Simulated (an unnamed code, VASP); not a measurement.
Two plane-wave programs on ReSe

File POSCAR:

```
ReSe
1.0
    0.0000000000      2.5945479667      2.5945479667
    2.6207555219     -0.0262075552      2.6207555219
    2.6207555219      2.6207555219     -0.0262075552
Re Se
1 1
Direct
    0.5000000000      0.5000000000      0.5000000000
    0.0000000000      0.0000000000      0.0000000000
```

Contents of INCAR.step1:

```
PREC     = Accurate       # precision mode
ENCUT    = 520            # plane-wave cutoff, eV
ISMEAR   = 0              # smearing method
SIGMA    = 0.05           # smearing width, eV
LREAL    = F              # projectors in reciprocal space
LASPH    = T              # aspherical terms in the spheres
NELM     = 150            # most SCF steps
ISPIN    = 2              # spin polarisation
MAGMOM   = 1.95 0         # initial moments
LMAXMIX  = 4              # l up to which the mixer works
NBANDS   = 18             # bands
GGA      = PE             # functional
ALGO     = Normal         # electronic algorithm
EDIFF    = 1E-4           # SCF threshold, eV
LWAVE    = T              # write WAVECAR
LCHARG   = F              # write CHGCAR
```

The input INCAR.step2:

```
PREC     = Accurate       # precision mode
ENCUT    = 520            # plane-wave cutoff, eV
EDIFF    = 1E-6           # SCF threshold, eV
ISMEAR   = 0              # smearing method
SIGMA    = 0.05           # smearing width, eV
LREAL    = F              # projectors in reciprocal space
LASPH    = T              # aspherical terms in the spheres
NELM     = 150            # most SCF steps
ALGO     = Normal         # electronic algorithm
ISIF     = 2              # what is computed and relaxed
LWAVE    = F              # write WAVECAR
LCHARG   = T              # write CHGCAR
ISPIN    = 2              # spin polarisation
MAGMOM   = 1.95 0         # initial moments
LORBIT   = 11             # projections on sites
LMAXMIX  = 4              # l up to which the mixer works
METAGGA  = R2SCAN         # meta-GGA
LMIXTAU  = T            
LELF     = T              # ELF
LVHAR    = T            
NBANDS   = 18             # bands
ISTART   = 1
```

File KPOINTS:

```
Automatic mesh
0
Gamma
  12 12 12
```

Input for the unnamed code:

```yaml
crystal:
  lattice:
    - [0.0, 2.5945479667, 2.5945479667]
    - [2.6207555219, -0.0262075552, 2.6207555219]
    - [2.6207555219, 2.6207555219, -0.0262075552]
  atoms:
    - { symbol: Re, position: [0.5, 0.5, 0.5], spin: 1.95 }
    - { symbol: Se, position: [0.0, 0.0, 0.0] }
basis:
  ecutwfc: 500
  ecutrho_ratio: 4
kpoints:
  mp_grid: { grid: [12, 12, 12] }
hamiltonian:
  xc: r2scan
scf:
  occupations: { method: gaussian, width: 0.05 }
output:
  forces: true
  stress: true
  eigenvalues: true
  populations: true
magnetization:
  spin_polarized: true
```

Change from the starting cell: strain e4 = -0.02, atoms carried along.

Alike in both runs: task single point; functional r2SCAN; k mesh 12 × 12 × 12; occupations gaussian, width 0.05 eV; collinear spin.

|  | VASP | unnamed code |
| --- | --- | --- |
| version | VASP 6.6.1 | unnamed code |
| potentials or method | VASP PAW PBE potentials, release 64 (Re, Se) | scalar-relativistic, plane waves, PAW |
| plane-wave cutoff (eV) | 520 | 500 |
| valence electrons in the cell | 13 | 31 |

|  | VASP | unnamed code | unnamed code less VASP |
| --- | --- | --- | --- |
| gap on the k mesh at the Fermi level (eV) | none | none | - |
| pressure (GPa) | 0.5 | 0.0 | -0.49 |
| traceless stress, the component that is largest in VASP (GPa) | 0.27 | 0.28 | +0.014 |
| net moment per atom (μB) | 1.16 | 1.16 | -0.002 |
| size of the moment on the site where the two differ most (μB) | 2.25 | 1.77 | -0.474 |

VASP's potentials were made for PBE, not for r2SCAN. Site moments also hang on the region over which each program counts them. A gap of «none» marks a metal or a gap that the smearing closes. VASP's potentials hold 13 valence electrons a cell and the unnamed code's 31, so a difference there can come from the potentials and not from the codes. The unnamed code's warnings: stability check not made.

Spin-orbit coupling is off throughout.

Cost of the runs:

|  | unnamed code | VASP |
| --- | --- | --- |
| wall time | 51 s | not given |
| run on | 2 threads | 1 core |
| processor | Arm Neoverse V1 | Intel Xeon 8259CL |
| launch command | `dft run input.yaml --threads 2 --pin off --max-ram 2662MiB --backend cpu --events-out ev --progress --plain --runs-dir out` | `mpirun -np 1 vasp_std > vasp.out` |

Each run was timed once on a shared host, so it is rough. A time includes anything else that the run computed. The unnamed code was a development build. These times show the scale of the cost.
